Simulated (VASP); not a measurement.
# TiCo in VASP: a series of runs

The runs below take TiCo through single point, molecular dynamics, with PBE.

Everything below comes from runs of VASP 6.6.1. Logs are shortened: lines on timing, memory, paths and dates and some standing lists are left out, and cuts for length are marked.

### 1 The cell of the first run

The cell holds a disordered packing, 16 atoms: a = 6.212 Å, b = 6.332 Å, c = 6.284 Å, α = 92.24°, β = 88.95°, γ = 90.44°.

### 2 Single point, PBE

INCAR reads:

```
SYSTEM = TiCo
  PREC = Accurate
  ENCUT = 520
  EDIFF = 1E-6
  ISMEAR = -1
  SIGMA = 0.1723
  LREAL = Auto
  LASPH = .True.
  NELM = 100
  ALGO = Normal
  ISIF = 2
  LWAVE = .False.
  LCHARG = .False.
  GGA = PE
  NBANDS = 98
  ISYM = 0
```

KPOINTS reads:

```
Automatic mesh
0
Gamma
  1 1 1
  0.25 0.25 0.25
```

POSCAR reads:

```
TiCo
1.0
    6.2119360000     -0.0237870000      0.0571590000
   -0.0237870000      6.3309150000     -0.1234120000
    0.0571590000     -0.1234120000      6.2827850000
Ti Co
8 8
Direct
    0.0071513255      0.4123586208      0.8708899381
    0.2537142685      0.6113800657      0.2240959356
    0.0695115607      0.9220251460      0.1864596283
    0.2164844666      0.2477916975      0.4714667832
    0.5446870865      0.5525163844      0.7947022511
    0.5869874347      0.8862001129      0.1819427393
    0.8338058798      0.8522569468      0.6994501999
    0.6424123649      0.2117869185      0.6432106779
    0.4515664525      0.8597475985      0.5951978436
    0.8203430574      0.6258265924      0.0635064741
    0.9699504662      0.5455377694      0.5322256783
    0.3712968580      0.3030353651      0.0875449730
    0.2254521812      0.0821412758      0.7854471541
    0.9122878824      0.1970967851      0.2804703082
    0.1852990232      0.7040965396      0.7926428256
    0.5881592170      0.5321095053      0.3970481412
```

Potentials or basis: VASP PAW PBE potentials, release 64 (Ti_sv, Co).

Launch:

```
$ cat potpaw_PBE.64/Ti_sv/POTCAR potpaw_PBE.64/Co/POTCAR > POTCAR
$ mpirun -np 1 vasp_std > vasp.out
```

OUTCAR:

```text
SYSTEM = TiCo
   PREC = Accurate
   ENCUT = 520
   EDIFF = 1E-6
   ISMEAR = -1
   LREAL = Auto
   LASPH = .True.
   NELM = 100
   ISIF = 2
   GGA = PE
   ISYM = 0

 ion  position               nearest neighbor table
   1  0.007  0.412  0.871-  10 2.12  15 2.21  11 2.34  13 2.54  12 2.77  14 3.01
   2  0.254  0.611  0.224-  12 2.22   3 2.31  16 2.43  11 2.64   6 2.71   4 2.83  15 2.84  10 2.90

   3  0.070  0.922  0.186-  14 2.06   2 2.31  10 2.53   4 2.84  15 2.87  13 2.90
   4  0.216  0.248  0.471-  14 2.27  13 2.27  11 2.45  12 2.62   2 2.83   3 2.84   8 2.89  16 2.96
                             9 3.00
   5  0.545  0.553  0.795-   8 2.40   9 2.43  15 2.44  10 2.46  16 2.51  12 2.68   7 2.68
   6  0.587  0.886  0.182-  10 2.30  16 2.66   2 2.71   9 2.73  14 2.87
   7  0.834  0.852  0.699-  11 2.33  15 2.47   9 2.48   8 2.62   5 2.68  10 2.75  13 2.87
   8  0.642  0.212  0.643-   5 2.40   9 2.53   7 2.62  16 2.63  14 2.80  13 2.85   4 2.89  11 3.01

   9  0.452  0.860  0.595-  13 2.29  15 2.29   5 2.43   7 2.48  16 2.52   8 2.53   6 2.73   4 3.00

  10  0.820  0.626  0.064-   1 2.12   6 2.30   5 2.46   3 2.53  16 2.61   7 2.75  15 2.86   2 2.90
[... 6 lines left out ...]
  14  0.912  0.197  0.280-   3 2.06   4 2.27  11 2.69   8 2.80   6 2.87  16 3.00   1 3.01
  15  0.185  0.704  0.793-   1 2.21   9 2.29  11 2.33  13 2.41   5 2.44   7 2.47   2 2.84  10 2.86
                             3 2.87
  16  0.588  0.532  0.397-   2 2.43   5 2.51   9 2.52  11 2.53  10 2.61   8 2.63   6 2.66  12 2.75
                             4 2.96  14 3.00

IMPORTANT INFORMATION: All symmetrisations will be switched off!
NOSYMM: (Re-)initialisation of all symmetry stuff for point group C_1.

----------------------------------------------------------------------------------------

                                     Primitive cell

  volume of cell :     246.9661

  direct lattice vectors                    reciprocal lattice vectors
     6.211936000 -0.023787000  0.057159000     0.160995990  0.000576575 -0.001453370
    -0.023787000  6.330915000 -0.123412000     0.000576575  0.158017621  0.003098676
     0.057159000 -0.123412000  6.282785000    -0.001453370  0.003098676  0.159239173

  length of vectors
     6.212244509  6.332162433  6.284256919     0.161003583  0.158049052  0.159275950

  position of ions in fractional coordinates (direct lattice)
     0.007151325  0.412358621  0.870889938
     0.253714268  0.611380066  0.224095936
     0.069511561  0.922025146  0.186459628
     0.216484467  0.247791697  0.471466783
     0.544687086  0.552516384  0.794702251
     0.586987435  0.886200113  0.181942739
[... 8 lines left out ...]
     0.185299023  0.704096540  0.792642826
     0.588159217  0.532109505  0.397048141

  ion indices of the primitive-cell ions
[... 73 lines left out ...]
   POTIM  = 0.5000    time-step for ionic-motion
   TEBEG  =    0.0;   TEEND  =   0.0 temperature during run
   PSTRESS=    0.0 pullay stress
   NELECT =     168.0000    total number of electrons
   NUPDOWN=      -1.0000    fix difference up-down
   EMIN   =  10.00;   EMAX   =-10.00  energy-range for DOS
   EFERMI =   0.00;   METHOD = LEGACY
   ISMEAR =    -1;   SIGMA  =   0.17  broadening in eV -4-tet -1-fermi 0-gaus
   EFERMI_NEDOS =   21; number of points for ismear=-14 and -15
   IALGO  =     38    algorithm
   IMIX   =      4    mixing-type and parameters
     AMIX     =   0.40;   BMIX     =  1.00
     AMIX_MAG =   1.60;   BMIX_MAG =  1.00
  volume/ion in A,a.u.               =      15.44       104.16
  Fermi-wavevector in a.u.,A,eV,Ry     =   1.439789  2.720807 28.204770  2.072992
  Thomas-Fermi vector in A             =   2.558605
   LORBIT       =      0    0 simple, 1 ext, 2 COOP (PROOUT), +10 PAW based schemes
   GGA     = PE    functional components
   LHFCALC =     F    Hartree Fock is set to
   AEXX    =    0.0000 exact exchange contribution
   IVDW    =     0    specifies the selected vdW correction
   LEPSILON=     F    determine dielectric tensor
   LRPA    =     F    only Hartree local field effects (RPA)
 non-spin polarized calculation
  energy-cutoff  :      520.00
  volume of cell :      246.97
 maximum number of plane-waves:      6642
 NGX is ok and might be reduce to    48
   NGX = 23   NGY = 23   NGZ = 23

 number of electron     167.9999991 magnetization

 Free energy of the ion-electron system (eV)
  ---------------------------------------------------
  ext. energy  EPLUGINS =         0.00000000
  ---------------------------------------------------
  free energy    TOTEN  =      -115.96499672 eV

  energy without entropy =     -114.05976155  energy(sigma->0) =     -115.01237914

 E-fermi :   7.8772     XC(G=0): -11.6301

 val. band max:        7.7739258724   @ k =   0.2500   0.2500   0.2500
 cond. band min:       7.9683932169   @ k =   0.2500   0.2500   0.2500
 fundamental gap:      0.1944673445
 Fermi energy:         7.8771748865

 k-point     1 :       0.2500    0.2500    0.2500
  band No.  band energies     occupation
      1     -49.3373      2.00000
      2     -49.1338      2.00000
      3     -49.0071      2.00000
      4     -48.9643      2.00000
      5     -48.9513      2.00000
      6     -48.8228      2.00000
[... 88 lines left out ...]
     95       8.9204      0.00468
     96       8.9472      0.00401
 [bands above 96 left out]

------------------------ aborting loop because EDIFF is reached ----------------------------------------

  FORCE on cell =-STRESS in cart. coord.  units (eV):
  Direction    XX          YY          ZZ          XY          YZ          ZX
  --------------------------------------------------------------------------------------
  -------------------------------------------------------------------------------------
  Total       -5.0228060      3.7111543    -15.0079712     -7.1897184      5.1700018      0.4077852
  in kB      -32.5851477     24.0758873    -97.3632981    -46.6428600     33.5400715      2.6454815
  external PRESSURE =     -35.2908528 kB  Pullay stress =       0.0000000 kB

 VOLUME and BASIS-vectors are now :
 -----------------------------------------------------------------------------
  energy-cutoff  :      520.00
  volume of cell :      246.97
      direct lattice vectors                 reciprocal lattice vectors
     6.211936000 -0.023787000  0.057159000     0.160995990  0.000576575 -0.001453370
    -0.023787000  6.330915000 -0.123412000     0.000576575  0.158017621  0.003098676
     0.057159000 -0.123412000  6.282785000    -0.001453370  0.003098676  0.159239173

 POSITION                                       TOTAL-FORCE (eV/Angst)
 -----------------------------------------------------------------------------------
      0.08439      2.50296      5.42113         0.558028     -2.531698     -0.014223
      1.57432      3.83690      1.34700         0.338328     -1.787322      0.871862
      0.42053      5.81260      1.06167        -0.160896     -0.052367     -1.402273
      1.36584      1.50541      2.94392         0.704661      0.162919      0.532521
      3.41584      3.38690      4.95589        -1.445000      0.150963      0.753249
      3.63565      5.57404      1.06729        -0.085911      1.486582      0.828224
[... 8 lines left out ...]
      1.17962      4.35535      4.90370         0.909825      1.401768      0.881612
      3.66364      3.30575      2.46252         0.786112     -0.471323     -0.483627
 -----------------------------------------------------------------------------------
    total drift:                               -0.006629      0.007130      0.013714

  FREE ENERGIE OF THE ION-ELECTRON SYSTEM (eV)
  ---------------------------------------------------
  free  energy   TOTEN  =      -115.9649967200 eV

  energy  without entropy=     -114.0597615517  energy(sigma->0) =     -115.01237914
```

stdout:

```text
POSCAR found type information on POSCAR TiCo
 POSCAR found :  2 types and      16 ions
 scaLAPACK will be used
 LDA part: xc-table for (Slater+PW92), standard interpolation
 POSCAR, INCAR and KPOINTS ok, starting setup
 FFT: planning ... GRIDC
 FFT: planning ... GRID_SOFT
 FFT: planning ... GRID
 WAVECAR not read
 entering main loop
```

Run time: 4.4 min. Hardware: 1 thread of Intel Xeon 8259CL, shared host; peak memory 0.34 GiB.

What came out:

| Item | Value |
| --- | --- |
| Free energy | -115.9650 eV |
| Pressure | -3.5 GPa |
| Largest force | 2.593 eV/Å |

Forces on the atoms (eV/Å):
```
Ti   0.558 -2.532 -0.014
Ti   0.338 -1.787  0.872
Ti  -0.161 -0.052 -1.402
Ti   0.705  0.163  0.533
Ti  -1.445  0.151  0.753
Ti  -0.086  1.487  0.828
Ti   0.862  0.305 -0.294
Ti   0.164 -0.846 -1.060
Co   0.266  0.267 -1.228
Co  -0.512  0.640  1.727
Co  -1.245 -0.131 -1.786
Co   0.182 -0.726 -0.313
Co   0.076  0.363  1.191
Co  -1.397  1.769 -0.204
Co   0.910  1.402  0.882
Co   0.786 -0.471 -0.484
```

Stress tensor (GPa, compression positive):
```
-3.26 -4.66  0.26
-4.66  2.41  3.35
 0.26  3.35 -9.74
```

Caveat: the k points lie up to 1.01 Å⁻¹ apart, too coarse for converged energies, forces and pressures; the atoms stand as in a frame of molecular dynamics; the run has no spin polarisation.

(Continued in part 2 of 2.)
